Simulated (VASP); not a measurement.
Set up this calculation in VASP 6.6.1, as the native input.

* Task: single point
* Functional: PBE
* Potentials or basis: VASP PAW PBE potentials, release 64 (Al, N, In_d)
* Cutoff: 600 eV
* k mesh: 8 × 4 × 6
* Occupations: fermi-dirac, width 0.02 eV
* Spin: no spin polarisation
* Dipole correction: no
* Further INCAR settings: ALGO = Normal; EDIFF = 1e-06; NBANDS = 31

The structure of Al3InN4 lies in POSCAR:

```
Al3InN4
1.0
    3.1830990426      0.0000000000      0.0000000000
    0.0000000000      6.4290805998      0.0000000000
    0.0000000000      0.0000000000      4.5117892140
Al N In
3 4 1
Direct
    0.0000000000      0.7618962264     -0.0004997610
    0.5000000000      0.0000000000      0.4963297419
    0.0000000000      0.2381037736     -0.0004997610
    0.5000000000      0.7746676575      0.2306751250
    0.0000000000      0.0000000000      0.7378080074
    0.5000000000      0.2253323425      0.2306751250
    0.0000000000      0.5000000000      0.8087756062
    0.5000000000      0.5000000000      0.4967359164
```

The input as run:

INCAR

```
SYSTEM = Al3InN4
PREC = Accurate
ENCUT = 600
EDIFF = 1E-6
ISMEAR = -1
SIGMA = 0.02
LREAL = .FALSE.
LASPH = .TRUE.
NELM = 120
ALGO = Normal
ISIF = 2
LWAVE = .FALSE.
LCHARG = .FALSE.
GGA = PE
NBANDS = 31
GGA_COMPAT = .FALSE.
```

KPOINTS

```
regular mesh
0
G
  8 4 6
  0 0 0
```

Potentials or basis: VASP PAW PBE potentials, release 64 (Al, N, In_d).

Launch:

```console
$ cat potpaw_PBE.64/Al/POTCAR potpaw_PBE.64/N/POTCAR potpaw_PBE.64/In_d/POTCAR > POTCAR
$ mpirun -np 1 vasp_std > vasp.out
```

It gave:

* Pressure: 4.2 GPa
* Largest force: 0.114 eV/Å
* Band gap on the k mesh: 1.98 eV (least direct gap 2.06 eV)

Caveat: the cell stands under pressure; spin-orbit coupling is left out, which moves the levels of the heavy elements.

Wall time 5.1 min on 1 thread of Oxide Virtual Turin-like Processor (shared host), peak memory 0.3 GiB.
